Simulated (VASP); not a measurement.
# InSb (I-4m2) in VASP: a series of runs

InSb is run at these levels: PBEsol; tasks: single point.

All numbers are computed with VASP 6.6.1; they aren't measurements. Logs are shortened: lines on timing, memory, paths and dates and some standing lists are left out, and cuts for length are marked.

### 1 The cell of the first run

It takes space group I-4m2 (No. 119, tetragonal). Conventional cell: a = 4.564 Å, b = 4.564 Å, c = 6.559 Å, α = 90.00°, β = 90.00°, γ = 90.00°. Within 3.7 Å of In (site symmetry -4m2) lie 4 Sb at 2.81 Å. Within 3.7 Å of Sb (site symmetry -4m2) lie 4 In at 2.81 Å.

### 2 Single point, PBEsol (strained cell)

Input file INCAR:

```
PREC = Accurate
ENCUT = 500
EDIFF = 1E-6
ISMEAR = 0
SIGMA = 0.1
LREAL = F
LASPH = T
NELM = 120
ALGO = Normal
ISIF = 2
LWAVE = F
LCHARG = F
GGA = PS
NBANDS = 16
GGA_COMPAT = F
```

Input file KPOINTS:

```
regular mesh
0
Gamma
  10 10 10
```

Input file POSCAR:

```
InSb
1.0
    0.0000000000      3.2273852598      3.2795450216
    3.2273852598      0.0000000000      3.2795450216
    3.2273852598      3.2273852598      0.0000000000
In Sb
1 1
Direct
    0.0000000000      0.0000000000      0.0000000000
    0.2500000000      0.2500000000      0.2500000000
```

Potentials or basis: VASP PAW PBE potentials, release 64 (In_d, Sb).

Command:

```bash
cat potpaw_PBE.64/In_d/POTCAR potpaw_PBE.64/Sb/POTCAR > POTCAR
mpirun -np 1 vasp_std > vasp.out
```

OUTCAR:

```text
PREC = Accurate
   ENCUT = 500
   EDIFF = 1E-6
   ISMEAR = 0
   LREAL = F
   LASPH = T
   NELM = 120
   ISIF = 2
   GGA = PS

 ion  position               nearest neighbor table
   1  0.000  0.000  0.000-   2 2.81   2 2.81   2 2.81   2 2.81
   2  0.250  0.250  0.250-   1 2.81   1 2.81   1 2.81   1 2.81

  LATTYP: Found a body centered tetragonal cell.
 ALAT       =     4.5642120054
 C/A-ratio  =     1.4370695391

  Lattice vectors:

 A1 = (  -3.2273852598,   0.0000000000,   3.2795450216)
 A2 = (   3.2273852598,   0.0000000000,   3.2795450216)
 A3 = (   0.0000000000,   3.2273852598,  -3.2795450216)

Analysis of symmetry for initial positions (statically):
=====================================================================
 Subroutine PRICEL returns:
 Original cell was already a primitive cell.

 Routine SETGRP: Setting up the symmetry group for a
 body centered tetragonal supercell.

 Subroutine GETGRP returns: Found  8 space group operations
 (whereof  8 operations were pure point group operations)
 out of a pool of 16 trial point group operations.

The static configuration has the point symmetry D_2d.

Analysis of symmetry for dynamics (positions and initial velocities):
=====================================================================
 Subroutine PRICEL returns:
 Original cell was already a primitive cell.

 Routine SETGRP: Setting up the symmetry group for a
 body centered tetragonal supercell.

 Subroutine GETGRP returns: Found  8 space group operations
 (whereof  8 operations were pure point group operations)
 out of a pool of 16 trial point group operations.

The dynamic configuration has the point symmetry D_2d.

 Subroutine INISYM returns: Found  8 space group operations
 (whereof  8 operations are pure point group operations),
 and found     1 'primitive' translations

----------------------------------------------------------------------------------------

                                     Primitive cell

  volume of cell :      68.3196

  direct lattice vectors                    reciprocal lattice vectors
     0.000000000  3.227385260  3.279545022    -0.154924175  0.154924175  0.152460173
     3.227385260  0.000000000  3.279545022     0.154924175 -0.154924175  0.152460173
     3.227385260  3.227385260  0.000000000     0.154924175  0.154924175 -0.152460173

  length of vectors
     4.601242350  4.601242350  4.564212005     0.266921532  0.266921532  0.266921532

  position of ions in fractional coordinates (direct lattice)
     0.000000000  0.000000000  0.000000000
     0.250000000  0.250000000  0.250000000

  ion indices of the primitive-cell ions
   primitive index   ion index
                 1           1
                 2           2

----------------------------------------------------------------------------------------

 KPOINTS: regular mesh

Automatic generation of k-mesh.
 Grid dimensions read from file:
 generate k-points for:   10   10   10

 Generating k-lattice:

  Cartesian coordinates                     Fractional coordinates (reciprocal lattice)
    -0.015492418  0.015492418  0.015246017     0.100000000  0.000000000  0.000000000
     0.015492418 -0.015492418  0.015246017     0.000000000  0.100000000  0.000000000
     0.015492418  0.015492418 -0.015246017     0.000000000  0.000000000  0.100000000

  Length of vectors
     0.026692153  0.026692153  0.026692153

  Shift w.r.t. Gamma in fractional coordinates (k-lattice)
     0.000000000  0.000000000  0.000000000

 Subroutine IBZKPT returns following result:
 ===========================================

 Found    102 irreducible k-points:

 Following reciprocal coordinates:
            Coordinates               Weight
  0.000000  0.000000  0.000000      1.000000
  0.100000 -0.000000  0.000000      8.000000
  0.200000 -0.000000  0.000000      8.000000
  0.300000 -0.000000  0.000000      8.000000
  0.400000  0.000000  0.000000      8.000000
  0.500000  0.000000  0.000000      4.000000
[... 16 lines left out ...]
  0.300000  0.300000  0.000000      2.000000
  0.400000  0.300000  0.000000      8.000000
 [... further k-points ...]
   k-points           NKPTS =    102   k-points in BZ     NKDIM =    102   number of bands    NBANDS=     16
   number of dos      NEDOS =    301   number of ions     NIONS =      2
   total plane-waves  NPLWV =  46656
   dimension x,y,z NGX =    36 NGY =   36 NGZ =   36
   dimension x,y,z NGXF=    72 NGYF=   72 NGZF=   72
   ions per type =               1   1
   NGX,Y,Z   is equivalent  to a cutoff of  13.01, 13.01, 13.11 a.u.
   NGXF,Y,Z  is equivalent  to a cutoff of  26.01, 26.01, 26.23 a.u.
 SYSTEM =  unknown system
   PREC   = accura    normal or accurate (medium, high low for compatibility)
   ISTART =      0    job   : 0-new  1-cont  2-samecut
   ICHARG =      2    charge: 1-file 2-atom 10-const
   ISPIN  =      1    spin polarized calculation?
   LNONCOLLINEAR =      F non collinear calculations
   LSORBIT =      F    spin-orbit coupling
   LASPH  =      T    aspherical Exc in radial PAW
   ENCUT  =  500.0 eV  36.75 Ry    6.06 a.u.   8.39  8.39  8.32*2*pi/ulx,y,z
   NELM   =    120;   NELMIN=  2; NELMDL= -5     # of ELM steps
   EDIFF  = 0.1E-05   stopping-criterion for ELM
   LREAL  =      F    real-space projection
   EDIFFG = 0.1E-04   stopping-criterion for IOM
   NSW    =      0    number of steps for IOM
   IBRION =     -1    ionic relax: 0-MD 1-quasi-New 2-CG
   NFREE  =      0    steps in history (QN), initial steepest desc. (CG)
   ISIF   =      2    stress and relaxation
   ISYM   =      2    0-nonsym 1-usesym 2-fastsym
   POTIM  = 0.5000    time-step for ionic-motion
   TEBEG  =    0.0;   TEEND  =   0.0 temperature during run
   PSTRESS=    0.0 pullay stress
   NELECT =      18.0000    total number of electrons
   NUPDOWN=      -1.0000    fix difference up-down
   EMIN   =  10.00;   EMAX   =-10.00  energy-range for DOS
   EFERMI =   0.00;   METHOD = LEGACY
   ISMEAR =     0;   SIGMA  =   0.10  broadening in eV -4-tet -1-fermi 0-gaus
   EFERMI_NEDOS =   21; number of points for ismear=-14 and -15
   IALGO  =     38    algorithm
   IMIX   =      4    mixing-type and parameters
     AMIX     =   0.40;   BMIX     =  1.00
     AMIX_MAG =   1.60;   BMIX_MAG =  1.00
  volume/ion in A,a.u.               =      34.16       230.52
  Fermi-wavevector in a.u.,A,eV,Ry     =   1.049504  1.983274 14.986243  1.101458
  Thomas-Fermi vector in A             =   2.184469
   LORBIT       =      0    0 simple, 1 ext, 2 COOP (PROOUT), +10 PAW based schemes
   GGA     = PS    functional components
   LHFCALC =     F    Hartree Fock is set to
   AEXX    =    0.0000 exact exchange contribution
   IVDW    =     0    specifies the selected vdW correction
   LEPSILON=     F    determine dielectric tensor
   LRPA    =     F    only Hartree local field effects (RPA)
 non-spin polarized calculation
 Gauss-broadening in eV      SIGMA  =   0.10
  energy-cutoff  :      500.00
  volume of cell :       68.32
 maximum number of plane-waves:      1755
 NGX is ok and might be reduce to    36

 number of electron      17.9999994 magnetization

 Free energy of the ion-electron system (eV)
  ---------------------------------------------------
  ext. energy  EPLUGINS =         0.00000000
  ---------------------------------------------------
  free energy    TOTEN  =        -7.69666964 eV

  energy without entropy =       -7.69648478  energy(sigma->0) =       -7.69657721

 E-fermi :   4.9588     XC(G=0):  -8.8490

 val. band max:        4.9387779142   @ k =   0.0000   0.0000   0.0000
 cond. band min:       5.3717752580   @ k =   0.5000   0.0000   0.0000
 fundamental gap:      0.4329973437
 Fermi energy:         4.9588363260

 k-point     1 :       0.0000    0.0000    0.0000
  band No.  band energies     occupation
      1      -9.6212      2.00000
      2      -9.6181      2.00000
      3      -9.6181      2.00000
      4      -9.5349      2.00000
      5      -9.5330      2.00000
      6      -5.8067      2.00000
[... 8 lines left out ...]
     15      13.0589      0.00000
     16      13.3083      0.00000

 k-point     2 :       0.1000   -0.0000    0.0000
  band No.  band energies     occupation
      1      -9.6241      2.00000
      2      -9.6177      2.00000
      3      -9.6160      2.00000
      4      -9.5351      2.00000
      5      -9.5331      2.00000
      6      -5.7158      2.00000
[... 8 lines left out ...]
     15      12.4151      0.00000
     16      12.6011      0.00000

 k-point     3 :       0.2000   -0.0000    0.0000
  band No.  band energies     occupation
      1      -9.6361      2.00000
      2      -9.6127      2.00000
      3      -9.6108      2.00000
      4      -9.5354      2.00000
      5      -9.5331      2.00000
      6      -5.4536      2.00000
[... 8 lines left out ...]
     15      12.0796      0.00000
     16      12.1712      0.00000

 k-point     4 :       0.3000   -0.0000    0.0000
  band No.  band energies     occupation
      1      -9.6510      2.00000
      2      -9.6068      2.00000
      3      -9.6049      2.00000
      4      -9.5352      2.00000
      5      -9.5324      2.00000
      6      -5.0604      2.00000
[... 8 lines left out ...]
     15      12.3734      0.00000
     16      12.3795      0.00000
[... 324 lines left out ...]
 k-point    22 :      -0.2000    0.2000    0.0000
  band No.  band energies     occupation
      1      -9.6570      2.00000
      2      -9.6024      2.00000
      3      -9.6016      2.00000
      4      -9.5381      2.00000
      5      -9.5315      2.00000
      6      -4.9169      2.00000
[... 8 lines left out ...]
     15      13.1028      0.00000
     16      13.6696      0.00000

 k-point    23 :       0.3000    0.3000    0.0000
  band No.  band energies     occupation
      1      -9.6746      2.00000
      2      -9.5899      2.00000
      3      -9.5899      2.00000
      4      -9.5441      2.00000
      5      -9.5294      2.00000
      6      -4.8063      2.00000
[... 8 lines left out ...]
     15      14.1732      0.00000
     16      14.3695      0.00000

 k-point    24 :       0.4000    0.3000    0.0000
  band No.  band energies     occupation
      1      -9.6834      2.00000
      2      -9.5857      2.00000
      3      -9.5845      2.00000
      4      -9.5457      2.00000
      5      -9.5288      2.00000
      6      -4.4639      2.00000
[... 8 lines left out ...]
     15      14.5598      0.00000
     16      14.8102      0.00000

 [... further k-points ...]

------------------------ aborting loop because EDIFF is reached ----------------------------------------

  FORCE on cell =-STRESS in cart. coord.  units (eV):
  Direction    XX          YY          ZZ          XY          YZ          ZX
  --------------------------------------------------------------------------------------
  -------------------------------------------------------------------------------------
  Total        0.3304055      0.3304055      0.1376719      0.0000000      0.0000000      0.0000000
  in kB        7.7484113      7.7484113      3.2285723      0.0000000      0.0000000      0.0000000
  external PRESSURE =       6.2417983 kB  Pullay stress =       0.0000000 kB

 VOLUME and BASIS-vectors are now :
 -----------------------------------------------------------------------------
  energy-cutoff  :      500.00
  volume of cell :       68.32
      direct lattice vectors                 reciprocal lattice vectors
     0.000000000  3.227385260  3.279545022    -0.154924175  0.154924175  0.152460173
     3.227385260  0.000000000  3.279545022     0.154924175 -0.154924175  0.152460173
     3.227385260  3.227385260  0.000000000     0.154924175  0.154924175 -0.152460173

 POSITION                                       TOTAL-FORCE (eV/Angst)
 -----------------------------------------------------------------------------------
      0.00000      0.00000      0.00000         0.000000      0.000000     -0.000000
      1.61369      1.61369      1.63977        -0.000000     -0.000000      0.000000
 -----------------------------------------------------------------------------------
    total drift:                                0.000000      0.000000     -0.000000

  FREE ENERGIE OF THE ION-ELECTRON SYSTEM (eV)
  ---------------------------------------------------
  free  energy   TOTEN  =        -7.6966696394 eV

  energy  without entropy=       -7.6964847776  energy(sigma->0) =       -7.69657721
```

Run time: 92 s. Hardware: 1 thread of Intel Xeon (Emerald Rapids), shared host; peak memory 0.27 GiB.

Results:

| Property | Result |
| --- | --- |
| Free energy | -7.6967 eV |
| Pressure | 0.6 GPa |
| Band gap on the k mesh | zero (filled and empty bands touch) |

Stress tensor (GPa, compression positive):
```
0.77 0.00 0.00
0.00 0.77 0.00
0.00 0.00 0.32
```

Caveat: the cell differs from its parent crystal (strained cell); semilocal functionals underestimate gaps, and a narrow one can read as zero; the PAW data sets were made with another functional, which shifts forces and pressure a little; spin-orbit coupling is left out, which moves the levels of the heavy elements.

[end of part 1 of 2]

The gap in the log of VASP goes by the Fermi energy; the results here count the filled bands.